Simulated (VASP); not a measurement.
A run of VASP 6.6.1 is set up as follows.

File INCAR:

```
ALGO = Normal
EDIFF = 1E-6
ENCUT = 500
GGA = RE
GGA_COMPAT = False
ISIF = 2
ISMEAR = 0
ISYM = 0
IVDW = 12
LASPH = True
LCHARG = False
LREAL = False
LWAVE = False
NBANDS = 19
NELM = 120
PREC = Accurate
SIGMA = 0.01
```

File KPOINTS:

```
Automatic mesh
0
Gamma
  4 4 2
  0.5 0.5 0.5
```

File POSCAR:

```
ZrS2
1.0
    3.5923853461      0.0183626587      0.0038185422
   -1.7802901393      3.1202783021     -0.0038185422
    0.0062491782     -0.0036079647      5.5696150648
Zr S
1 2
Direct
    0.0000000000      0.0000000000      0.0000000000
    0.6666372379      0.3333627621      0.7356891955
    0.3333627621      0.6666372379      0.2643108045
```

Potentials or basis: VASP PAW PBE potentials, release 64 (Zr_sv, S).

Run with:

```bash
$ cat potpaw_PBE.64/Zr_sv/POTCAR potpaw_PBE.64/S/POTCAR > POTCAR
$ mpirun -np 1 vasp_std > vasp.out
```

Predict the largest force.

0.004 eV/Å.

Predict the pressure.

-0.1 GPa.

Forces in eV/Å, atoms in the order of the input:
```
Zr   0.000  0.000  0.000
S    0.001  0.000 -0.004
S   -0.001  0.000  0.004
```

Caveat: the k points lie up to 0.56 Å⁻¹ apart; the PAW data sets were made with another functional, which shifts forces and pressure a little.

Cost: the revPBE+D3(BJ) single point behind this (3 atoms in its input) needed 33 s (wall time) on one MPI rank of Intel Xeon 8259CL. The host was shared with other jobs.
